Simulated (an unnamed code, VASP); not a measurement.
# One calculation of AgPdO2, two programs

Contents of INCAR:

```
  ALGO = Normal
  EDIFF = 1E-6
  ENCUT = 520
  GGA = CA
  ISIF = 2
  ISMEAR = -1
  LASPH = True
  LCHARG = False
  LREAL = False
  LWAVE = False
  NBANDS = 24
  NELM = 80
  PREC = Accurate
  SIGMA = 0.05
```

The input KPOINTS:

```
k-points
0
Gamma
  8 7 5
```

File POSCAR:

```
AgPdO2
1.0
    3.0045097400      0.0000000000      0.0000000000
    0.0000000000      3.3471709200      0.0000000000
    0.0000000000      0.0000000000      5.4231404900
Ag Pd O
1 1 2
Direct
    0.5000000000      0.5000000000      0.5000000000
    0.0000000000      0.0000000000      0.0000000000
    0.5000000000      0.0000000000      0.2460425300
    0.5000000000      0.0000000000      0.7539574700
```

Input for the unnamed code:

```yaml
crystal:
  lattice:
    - [3.00450974, 0.0, 0.0]
    - [0.0, 3.34717092, 0.0]
    - [0.0, 0.0, 5.42314049]
  atoms:
    - { symbol: Ag, position: [0.5, 0.5, 0.5] }
    - { symbol: Pd, position: [0.0, 0.0, 0.0] }
    - { symbol: O, position: [0.5, 0.0, 0.24604253] }
    - { symbol: O, position: [0.5, 0.0, 0.75395747] }
kpoints:
  mp_grid: { grid: [8, 7, 5] }
scf:
  occupations: { method: fermi_dirac, width: 0.05 }
hamiltonian:
  xc: lda
  pseudopotentials: { kind: paw }
output:
  forces: true
  stress: true
  eigenvalues: true
  populations: true
  write_density: true
  write_potential: true
  elf: true
  volumetric_format: npy
```

Change from the starting cell: shortest bond scaled by 1, PAW files.

Alike in both runs: task single point; functional LDA; k mesh 8 × 7 × 5; occupations fermi-dirac, width 0.05 eV; no spin polarisation.

|  | VASP | unnamed code |
| --- | --- | --- |
| version | VASP 6.6.1 | unnamed code |
| potentials or method | VASP PAW LDA potentials, release 64 (Ag, Pd, O) | PAW with the unnamed code's default frozen-core files, scalar-relativistic |
| plane-wave cutoff (eV) | 520 | 420 |
| valence electrons in the cell | 33 | 49 |

```csv
,VASP,unnamed code,unnamed code less VASP
pressure (GPa),-7.9,-8.1,-0.20
"traceless stress, the component that is largest in VASP (GPa)",-1.46,-1.57,-0.102
rms of the force components (eV/Å),0.083,0.095,+0.0115
```

LDA's correlation is that of Perdew and Zunger in VASP and of Perdew and Wang (1992) in the unnamed code. Atom by atom the forces differ by 0.011 eV/Å (rms over components). VASP's potentials hold 33 valence electrons a cell and the unnamed code's 49, so a difference there can come from the potentials and not from the codes.

Cost of the runs:

- unnamed code: 1.9 s of wall time on 1 thread of an AMD EPYC 9R45 (Zen 5), started by `dft run input.yaml --threads 1 --pin off --max-ram 3072MiB --backend cpu --events-out ev --progress --plain --runs-dir out`.

Each run was timed once on a host shared with other jobs, which can slow it. A time includes anything else that the run computed. The unnamed code was a development build. These times show the scale of the cost.
